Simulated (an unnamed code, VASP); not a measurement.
**One calculation of YbTi3, two programs**

The input INCAR:

```
PREC = Accurate
ENCUT = 520
EDIFF = 1E-6
ISMEAR = 0
SIGMA = 0.1
LREAL = F
LASPH = T
NELM = 150
ALGO = Normal
ISIF = 2
LWAVE = F
LCHARG = F
ISPIN = 2
MAGMOM = 1 1 1 1
LORBIT = 11
LMAXMIX = 6
GGA = PE
NBANDS = 42
```

Contents of KPOINTS:

```
Automatic mesh
0
Gamma
  4 4 6
```

File POSCAR:

```
YbTi3
1.0
    5.4204718647      0.0000000000      0.0000000000
    0.0000000000      5.4204718647      0.0000000000
    0.0000000000      0.0000000000      2.8469141432
Yb Ti
1 3
Direct
    0.0000000000      0.0000000000      0.5000000000
    0.5000000000      0.0000000000      0.5000000000
    0.0000000000      0.5000000000      0.5000000000
    0.5000000000      0.5000000000      0.5000000000
```

Input for the unnamed code:

```yaml
crystal:
  lattice:
    - [5.4204718647, 0.0, 0.0]
    - [0.0, 5.4204718647, 0.0]
    - [0.0, 0.0, 2.8469141432]
  atoms:
    - { symbol: Yb, position: [0.0, 0.0, 0.5], spin: 1.0 }
    - { symbol: Ti, position: [0.5, 0.0, 0.5], spin: 1.0 }
    - { symbol: Ti, position: [0.0, 0.5, 0.5], spin: 1.0 }
    - { symbol: Ti, position: [0.5, 0.5, 0.5], spin: 1.0 }
basis:
  ecutwfc: 420
kpoints:
  mp_grid: { grid: [4, 4, 6] }
hamiltonian:
  xc: pbe
scf:
  occupations: { method: gaussian, width: 0.1 }
  lower_state_search: "off"
output:
  forces: true
  stress: true
  eigenvalues: true
  populations: true
magnetization:
  spin_polarized: true
```

Alike in both runs: task single point; functional PBE; k mesh 4 × 4 × 6; occupations gaussian, width 0.1 eV; collinear spin.

```csv
,VASP,unnamed code
version,VASP 6.6.1,unnamed code
potentials or method,"VASP PAW PBE potentials, release 64 (Yb, Ti_sv)","scalar-relativistic, plane waves, PAW"
plane-wave cutoff (eV),520,420
valence electrons in the cell,60,60
```

```tsv
	VASP	unnamed code	unnamed code less VASP
gap on the k mesh at the Fermi level (eV)	none	none	-
pressure (GPa)	6.5	0.3	-6.20
traceless stress, the component that is largest in VASP (GPa)	-2.50	-0.64	+1.861
net moment per atom (μB)	0.57	0.17	-0.397
size of the moment on the site where the two differ most (μB)	0.85	0.30	-0.547
```

The net moments are unlike, so the other rows may belong to different states. Site moments also hang on the region over which each program counts them. A gap of «none» marks a metal or a gap that the smearing closes. The unnamed code's warnings: seeded moment not kept.

The k mesh is coarse, so the values compare programs but aren't converged. Spin-orbit coupling is off throughout.

Time and hardware:

- unnamed code: 44 s of wall time on 1 thread of an Arm Neoverse V1, started by `dft run input.yaml --threads 1 --pin off --max-ram 2560MiB --backend cpu --events-out ev --progress --plain --runs-dir out`.

Each time is that of a single run on a host shared with other jobs, which can slow it. A run may also have computed things that aren't shown. The unnamed code was a development build. These times show the scale of the cost.
